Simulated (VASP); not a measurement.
A run of VASP 6.6.1 is set up as follows.

Contents of INCAR:

```
SYSTEM = AlNi
  PREC = Accurate
  ENCUT = 600
  EDIFF = 1E-6
  ISMEAR = 0
  SIGMA = 0.1
  LREAL = .False.
  LASPH = .True.
  NELM = 120
  ALGO = Normal
  ISIF = 2
  LWAVE = .False.
  LCHARG = .False.
  GGA = PS
  NBANDS = 14
  GGA_COMPAT = .False.
```

KPOINTS

```
regular mesh
0
Gamma
  22 22 22
  0 0 0
```

File POSCAR:

```
AlNi
1.0
    2.8620207203      0.0000000000      0.0000000000
    0.0000000000      2.8620207203      0.0000000000
    0.0000000000      0.0000000000      2.8620207203
Al Ni
1 1
Direct
    0.5000000000      0.5000000000      0.5000000000
    0.0000000000      0.0000000000      0.0000000000
```

Potentials or basis: VASP PAW PBE potentials, release 64 (Al, Ni).

The run is started by

```sh
$ cat potpaw_PBE.64/Al/POTCAR potpaw_PBE.64/Ni/POTCAR > POTCAR
$ mpirun -np 1 vasp_std > vasp.out
```

Task: Estimate the band gap on the k mesh.

Result: Zero (an odd number of electrons rules out a gap without spin polarisation).

Task: Predict the pressure.

Result: 0.1 GPa.

Caveat: the PAW data sets were made with another functional, which shifts forces and pressure a little. Spin polarisation is off, so any magnetic state and its effect on volume and gap are missing.

The PBEsol single point behind this (2 atoms in its input) took 52 s on one MPI rank of Intel Xeon 8481C. The host was shared, so the time is rough.
